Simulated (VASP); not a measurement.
Tc:

```xyz
2
Lattice="2.7400 0.0000 0.0000 -1.3700 2.3729 0.0000 0.0000 0.0000 4.3980" Properties=species:S:1:pos:R:3 pbc="T T T"
Tc    0.0000    1.5819    1.0995
Tc    1.3700    0.7910    3.2985
```

- Program: VASP 6.6.1
- Task: relaxation of volume and atoms at fixed shape
- Functional: PBEsol
- Potentials or basis: VASP PAW PBE potentials, release 64 (Tc_pv)
- Cutoff: 500 eV
- k mesh: 9 × 9 × 5
- Occupations: methfessel-paxton, width 0.1 eV
- Spin: no spin polarisation

At the start: pressure -7.0 GPa; volume 14.30 Å³/atom.

Problem. Where does the relaxation end?

Solution. Over 3 steps the energy falls by 7.0 meV/atom and the volume is 13.99 Å³/atom (-2.1 %); space group P6_3/mmc (No. 194, to 0.1 Å) before and after.

Step by step:
| step | energy change (eV) | largest force (eV/Å) | pressure (GPa) | volume (Å³) |
| --- | --- | --- | --- | --- |
| 1 | 0.0000 | 0.0000 | -7.03 | 28.59 |
| 2 | 0.1349 | 0.0000 | 26.93 | 26.08 |
| 3 | -0.0141 | 0.0000 | -0.23 | 27.98 |

Final structure:
```
Tc
1.0
     2.72031    0.00000    0.00000
    -1.36015    2.35586    0.00000
     0.00000    0.00000    4.36639
Tc
2
Cartesian
  0.0000 1.5706 1.0916
  1.3602 0.7853 3.2748
```

Caveat: the PAW data sets were made with another functional, which shifts forces and pressure a little.

Time and hardware: the PBEsol cell relaxation behind this (2 atoms in its input) took 38 s on one MPI rank of Intel Xeon 8481C. The command was `mpirun -np 1 vasp_std > vasp.out`. The host was shared, so the time is rough.
